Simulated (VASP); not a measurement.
# AcC (F-43m) in VASP: notebook, part 2 of 2

VASP 6.6.1.

## (4) Single point, PBE

Input file INCAR:

```
PREC     = Accurate       # precision mode
ENCUT    = 600            # plane-wave cutoff, eV
EDIFF    = 1E-6           # SCF threshold, eV
ISMEAR   = 0              # smearing method
SIGMA    = 0.1            # smearing width, eV
LREAL    = False          # projectors in reciprocal space
LASPH    = True           # aspherical terms in the spheres
NELM     = 200            # most SCF steps
ALGO     = Normal         # electronic algorithm
ISIF     = 2              # what is computed and relaxed
LWAVE    = False          # write WAVECAR
LCHARG   = True           # write CHGCAR
GGA      = PE             # functional
LELF     = True           # ELF
LVHAR    = True         
NBANDS   = 14             # bands
ISYM     = 0            
GGA_COMPAT= False        
LMAXMIX  = 6              # l up to which the mixer works
```

Input file KPOINTS:

```
Automatic mesh
0
Gamma
  9 9 10
```

Input file POSCAR:

```
AcC
1.0
    4.2552739108      0.0000000000      0.0000000000
   -2.1276369554      3.6851753068      0.0000000000
    2.1276369554     -1.2283917689      3.4744165990
Ac C
1 1
Direct
    0.0000000000      0.0000000000      0.0000000000
    0.2500000000      0.7500000000      0.2500000000
```

Potentials or basis: VASP PAW PBE potentials, release 64 (Ac, C).

On the command line:

```bash
$ cat potpaw_PBE.64/Ac/POTCAR potpaw_PBE.64/C/POTCAR > POTCAR
$ mpirun -np 1 vasp_std > vasp.out
```

OUTCAR:

```text
PREC = Accurate
   ENCUT = 600
   EDIFF = 1E-6
   ISMEAR = 0
   LREAL = False
   LASPH = True
   NELM = 200
   ISIF = 2
   GGA = PE
   ISYM = 0

 ion  position               nearest neighbor table
   1  0.000  0.000  0.000-   2 2.61   2 2.61   2 2.61   2 2.61
   2  0.250  0.750  0.250-   1 2.61   1 2.61   1 2.61   1 2.61

IMPORTANT INFORMATION: All symmetrisations will be switched off!
NOSYMM: (Re-)initialisation of all symmetry stuff for point group C_1.

----------------------------------------------------------------------------------------

                                     Primitive cell

  volume of cell :      54.4838

  direct lattice vectors                    reciprocal lattice vectors
     4.255273911  0.000000000  0.000000000     0.235002498  0.135678756 -0.095939368
    -2.127636955  3.685175307  0.000000000     0.000000000  0.271357511  0.095939368
     2.127636955 -1.228391769  3.474416599     0.000000000  0.000000000  0.287818105

  length of vectors
     4.255273911  4.255273911  4.255273911     0.287818105  0.287818105  0.287818105

  position of ions in fractional coordinates (direct lattice)
     0.000000000  0.000000000  0.000000000
     0.250000000  0.750000000  0.250000000

  ion indices of the primitive-cell ions
   primitive index   ion index
                 1           1
                 2           2

----------------------------------------------------------------------------------------

 KPOINTS: Automatic mesh

Automatic generation of k-mesh.
 Grid dimensions read from file:
 generate k-points for:    9    9   10

 Generating k-lattice:

  Cartesian coordinates                     Fractional coordinates (reciprocal lattice)
     0.026111389  0.015075417 -0.010659930     0.111111111 -0.000000000  0.000000000
     0.000000000  0.030150835  0.010659930     0.000000000  0.111111111  0.000000000
     0.000000000  0.000000000  0.028781810     0.000000000  0.000000000  0.100000000

  Length of vectors
     0.031979789  0.031979789  0.028781810

  Shift w.r.t. Gamma in fractional coordinates (k-lattice)
     0.000000000  0.000000000  0.000000000

 -----------------------------------------------------------------------------
|                                                                             |
|           W    W    AA    RRRRR   N    N  II  N    N   GGGG   !!!           |
|           W    W   A  A   R    R  NN   N  II  NN   N  G    G  !!!           |
|           W    W  A    A  R    R  N N  N  II  N N  N  G       !!!           |
|           W WW W  AAAAAA  RRRRR   N  N N  II  N  N N  G  GGG   !            |
|           WW  WW  A    A  R   R   N   NN  II  N   NN  G    G                |
|           W    W  A    A  R    R  N    N  II  N    N   GGGG   !!!           |
|                                                                             |
|     Your reciprocal lattice and k-lattice belong to different lattice       |
|     classes:                                                                |
|                                                                             |
|        The reciprocal lattice is body-centered cubic,                       |
|        whereas your k-lattice is base-centered monoclinic.                  |
|                                                                             |
|     Results are often still useful ...                                      |
|                                                                             |
 -----------------------------------------------------------------------------

 WARNING: IBZKPT: internal override: KBLOWUP is changed to .FALSE.
      ... skipping the blow-up phase ...

 Subroutine IBZKPT returns following result:
 ===========================================
[... 41 lines left out ...]
   ICHARG =      2    charge: 1-file 2-atom 10-const
   ISPIN  =      1    spin polarized calculation?
   LNONCOLLINEAR =      F non collinear calculations
   LSORBIT =      F    spin-orbit coupling
   LASPH  =      T    aspherical Exc in radial PAW
   ENCUT  =  600.0 eV  44.10 Ry    6.64 a.u.   8.50  8.50  8.50*2*pi/ulx,y,z
   NELM   =    200;   NELMIN=  2; NELMDL= -5     # of ELM steps
   EDIFF  = 0.1E-05   stopping-criterion for ELM
   LREAL  =      F    real-space projection
   EDIFFG = 0.1E-04   stopping-criterion for IOM
   NSW    =      0    number of steps for IOM
   IBRION =     -1    ionic relax: 0-MD 1-quasi-New 2-CG
   NFREE  =      0    steps in history (QN), initial steepest desc. (CG)
   ISIF   =      2    stress and relaxation
   ISYM   =      0    0-nonsym 1-usesym 2-fastsym
   POTIM  = 0.5000    time-step for ionic-motion
   TEBEG  =    0.0;   TEEND  =   0.0 temperature during run
   PSTRESS=    0.0 pullay stress
   NELECT =      15.0000    total number of electrons
   NUPDOWN=      -1.0000    fix difference up-down
   EMIN   =  10.00;   EMAX   =-10.00  energy-range for DOS
   EFERMI =   0.00;   METHOD = LEGACY
   ISMEAR =     0;   SIGMA  =   0.10  broadening in eV -4-tet -1-fermi 0-gaus
   EFERMI_NEDOS =   21; number of points for ismear=-14 and -15
   IALGO  =     38    algorithm
   IMIX   =      4    mixing-type and parameters
     AMIX     =   0.40;   BMIX     =  1.00
     AMIX_MAG =   1.60;   BMIX_MAG =  1.00
  volume/ion in A,a.u.               =      27.24       183.84
  Fermi-wavevector in a.u.,A,eV,Ry     =   1.064999  2.012557 15.432053  1.134224
  Thomas-Fermi vector in A             =   2.200537
   LORBIT       =      0    0 simple, 1 ext, 2 COOP (PROOUT), +10 PAW based schemes
   GGA     = PE    functional components
   LHFCALC =     F    Hartree Fock is set to
   AEXX    =    0.0000 exact exchange contribution
   IVDW    =     0    specifies the selected vdW correction
   LEPSILON=     F    determine dielectric tensor
   LRPA    =     F    only Hartree local field effects (RPA)
 non-spin polarized calculation
 Gauss-broadening in eV      SIGMA  =   0.10
  energy-cutoff  :      600.00
  volume of cell :       54.48
 maximum number of plane-waves:      1853
 NGX is ok and might be reduce to    36
   NGX = 17   NGY = 17   NGZ = 17

 number of electron      15.0000000 magnetization

 Free energy of the ion-electron system (eV)
  ---------------------------------------------------
  ext. energy  EPLUGINS =         0.00000000
  ---------------------------------------------------
  free energy    TOTEN  =       -11.90896766 eV

  energy without entropy =      -11.90068884  energy(sigma->0) =      -11.90482825

 E-fermi :   4.4146     XC(G=0):  -9.3168

 val. band max:        4.4140810491   @ k =  -0.1111  -0.4444   0.3000
 cond. band min:       4.4374487353   @ k =  -0.2222   0.4444   0.5000
 fundamental gap:      0.0233676862
 Fermi energy:         4.4145723587

 k-point     1 :       0.0000    0.0000    0.0000
  band No.  band energies     occupation
      1     -29.3143      2.00000
      2      -8.8671      2.00000
      3      -8.8666      2.00000
      4      -8.8655      2.00000
      5      -4.2439      2.00000
      6       3.1204      2.00000
      7       3.1242      2.00000
      8       3.1242      2.00000
      9       5.3067      0.00000
     10       9.2276      0.00000
     11       9.2279      0.00000
     12       9.6420      0.00000
     13       9.6420      0.00000
     14       9.6422      0.00000
[... 377 lines left out ...]
      1     -29.2769      2.00000
      2      -9.8387      2.00000
      3      -8.9789      2.00000
      4      -8.9778      2.00000
      5      -3.3002      2.00000
      6       3.3611      2.00000
      7       3.5643      2.00000
      8       3.5667      2.00000
      9       7.1785      0.00000
     10       8.5189      0.00000
     11       8.5192      0.00000
     12       9.3122      0.00000
     13      11.2295      0.00000
     14      11.2296      0.00000

 [... further k-points ...]

------------------------ aborting loop because EDIFF is reached ----------------------------------------

  FORCE on cell =-STRESS in cart. coord.  units (eV):
  Direction    XX          YY          ZZ          XY          YZ          ZX
  --------------------------------------------------------------------------------------
  -------------------------------------------------------------------------------------
  Total        0.0031784     -0.0014378      0.0223204     -0.0039512     -0.0016618      0.0026878
  in kB        0.0934664     -0.0422793      0.6563645     -0.1161898     -0.0488685      0.0790386
  external PRESSURE =       0.2358505 kB  Pullay stress =       0.0000000 kB

 VOLUME and BASIS-vectors are now :
 -----------------------------------------------------------------------------
  energy-cutoff  :      600.00
  volume of cell :       54.48
      direct lattice vectors                 reciprocal lattice vectors
     4.255273911  0.000000000  0.000000000     0.235002498  0.135678756 -0.095939368
    -2.127636955  3.685175307  0.000000000     0.000000000  0.271357511  0.095939368
     2.127636955 -1.228391769  3.474416599     0.000000000  0.000000000  0.287818105

 POSITION                                       TOTAL-FORCE (eV/Angst)
 -----------------------------------------------------------------------------------
      0.00000      0.00000      0.00000        -0.006266      0.003616     -0.004722
      0.00000      2.45678      0.86860         0.006266     -0.003616      0.004722
 -----------------------------------------------------------------------------------
    total drift:                               -0.000001      0.000001      0.000002

  FREE ENERGIE OF THE ION-ELECTRON SYSTEM (eV)
  ---------------------------------------------------
  free  energy   TOTEN  =       -11.9089676574 eV

  energy  without entropy=      -11.9006888364  energy(sigma->0) =      -11.90482825
```

Run time: 2.7 min. Hardware: 1 thread of Intel Xeon 6975P-C (Granite Rapids), shared host; peak memory 0.6 GiB.

Results:

```yaml
Free_energy: -11.9090 eV
Pressure: 0.0 GPa
Band_gap_on_the_k_mesh: zero (an odd number of electrons rules out a gap without spin polarisation)
```

Levels at points of the mesh, in eV from the Fermi level:
| k point | band 5 | band 6 | band 7 | band 8 | band 9 | band 10 | band 11 | band 12 |
| --- | --- | --- | --- | --- | --- | --- | --- | --- |
| (0.00, 0.00, 0.00) | -8.66 | -1.29 | -1.29 | -1.29 | 0.89 | 4.81 | 4.81 | 5.23 |
| (0.00, 0.00, 0.50) | -7.55 | -0.75 | -0.75 | -0.35 | 2.81 | 4.33 | 4.57 | 4.57 |

Caveat: spin-orbit coupling is left out, which moves the levels of the heavy elements; an odd number of electrons without spin polarisation forces a metal; a magnetic or distorted state may lie lower.

## (5) Single point, PBE+U

Input file INCAR:

```
SYSTEM = AcC
PREC     = Accurate       ! precision mode
ENCUT    = 600            ! plane-wave cutoff, eV
EDIFF    = 1E-6           ! SCF threshold, eV
ISMEAR   = 0              ! smearing method
SIGMA    = 0.1            ! smearing width, eV
LREAL    = .False.        ! projectors in reciprocal space
LASPH    = .True.         ! aspherical terms in the spheres
NELM     = 200            ! most SCF steps
ALGO     = Normal         ! electronic algorithm
ISIF     = 2              ! what is computed and relaxed
LWAVE    = .False.        ! write WAVECAR
LCHARG   = .False.        ! write CHGCAR
LMAXMIX  = 6              ! l up to which the mixer works
LDAU     = .True.         ! DFT+U
LDAUTYPE = 2            
LDAUL    = 3 -1           ! shell
LDAUU    = 8 0            ! U, eV
LDAUJ    = 0 0          
LDAUPRINT= 1            
GGA      = PE             ! functional
ISYM     = 0            
NBANDS   = 14             ! bands
GGA_COMPAT= .False.
```

Input file KPOINTS:

```
Automatic mesh
0
Gamma
  9 9 10
  0 0 0
```

POSCAR is that of step 4.

On the command line:

```bash
$ cat potpaw_PBE.64/Ac/POTCAR potpaw_PBE.64/C/POTCAR > POTCAR
$ mpirun -np 1 vasp_std > vasp.out
```

It took 2.6 min on 1 thread of Intel Xeon 6975P-C (Granite Rapids), shared host; peak memory 0.61 GiB.

It converged, with:

```yaml
Free_energy: -11.5651 eV
Pressure: 2.4 GPa
Band_gap_on_the_k_mesh: zero (an odd number of electrons rules out a gap without spin polarisation)
```

Levels at points of the mesh, in eV from the Fermi level:
```tsv
k point	band 6	band 7	band 8	band 9	band 10	band 11
(0.00, 0.00, 0.00)	-1.34	-1.34	-1.34	1.12	4.71	4.71
(0.00, 0.00, 0.50)	-0.79	-0.79	-0.44	3.19	4.75	4.92
```

Eigenvalues of the final occupation matrices:
```csv
site,spin,trace,eigenvalues
site 1 f,1,0.03,0.00 0.00 0.00 0.00 0.00 0.00 0.01
site 1 f,2,0.03,0.00 0.00 0.00 0.00 0.00 0.00 0.01
```

Caveat: spin-orbit coupling is left out, which moves the levels of the heavy elements; an odd number of electrons without spin polarisation forces a metal; a magnetic or distorted state may lie lower; U without spin polarisation on a metal has little footing; the U is typed as a test and isn't derived for this compound.

## (6) The runs side by side

| level | U | cell | k mesh | gap on the mesh (eV) | pressure (GPa) |
| --- | --- | --- | --- | --- | --- |
| PBE | - | a = 4.255 Å, angles 60.0°, 2 atoms, atomic positions A | 12 × 12 × 12 | none | 0.0 |
| PBE | - | a = 4.261 Å, angles 60.0°, 2 atoms, atomic positions A | 12 × 12 × 12 | none | -0.2 |
| PBE | - | a = 4.255 Å, angles 120.0, 60.0, 120.0°, 2 atoms, atomic positions B | 9 × 9 × 10 | none | 0.0 |
| PBE+U | Ac f U = 8.0 eV | a = 4.255 Å, angles 120.0, 60.0, 120.0°, 2 atoms, atomic positions B | 9 × 9 × 10 | none | 2.4 |

Alike in all rows: task single point; potentials or basis VASP PAW PBE potentials, release 64 (Ac, C); no spin polarisation; cutoff (eV) 600; smearing gaussian 0.1 eV.

Caveats: spin-orbit coupling is left out, which moves the levels of the heavy elements; an odd number of electrons without spin polarisation forces a metal; a magnetic or distorted state may lie lower; U without spin polarisation on a metal has little footing (at least some runs); the U is typed as a test and isn't derived for this compound (at least some runs).

Absolute energies hang on the potentials; compare differences alone.

The gap in the log of VASP goes by the Fermi energy; the results here count the filled bands.